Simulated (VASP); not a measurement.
Runs of VASP 6.6.1 on Ta3N. The structure is that of space group P-3m1 (No. 164), or close to it. The cells are those of the table. 

```csv
cell,cutoff (eV),gap on the mesh (eV),pressure (GPa),largest force (eV/Å)
"a = 3.121, b = 3.121, c = 8.046 Å, angles 90.0, 90.0, 120.0°, 4 atoms",600,none,-29.6,0.66
"a = 3.241, b = 3.241, c = 7.748 Å, angles 90.0, 90.0, 120.0°, 4 atoms",600,none,(a),1.09
"a = 3.241, b = 3.241, c = 6.854 Å, angles 90.0, 90.0, 120.0°, 4 atoms",520,none,(b),1.08
"a = 3.121, b = 3.121, c = 7.450 Å, angles 90.0, 90.0, 120.0°, 4 atoms",520,none,-17.3,0.65
"a = 3.001, b = 3.001, c = 8.046 Å, angles 90.0, 90.0, 120.0°, 4 atoms",520,none,-16.8,0.07
```

Alike in all rows: task single point; level PBEsol; potentials or basis VASP PAW PBE potentials, release 64 (Ta_pv, N); no spin polarisation; k mesh 18 × 18 × 8; smearing gaussian 0.15 eV.

Task: Estimate the missing entries.

Result: (a) -34.0; (b) -14.5.

Caveats: the PAW data sets were made with another functional, which shifts forces and pressure a little; spin-orbit coupling is left out, which moves the levels of the heavy elements; the cell stands under tension (at least some runs); the stress differs along the axes, from -21 to -2 GPa (at least some runs); the stress differs along the axes, from -23 to -14 GPa (at least some runs).

A k mesh can miss the band edges, and the runs leave out spin-orbit coupling on Ta.

A gap of «none» marks levels without a gap at the run's occupations.

Run times: 5 timed runs behind this (PBEsol single point; inputs of 4 atoms) took 2.7 to 15 min of wall time each (median 6.8 min), on one MPI rank of Intel Xeon 6975P-C (Granite Rapids) or virtual AMD Turin. Launch command: `mpirun -np 1 vasp_std > vasp.out`. The hosts were shared with other jobs, which can slow a run.
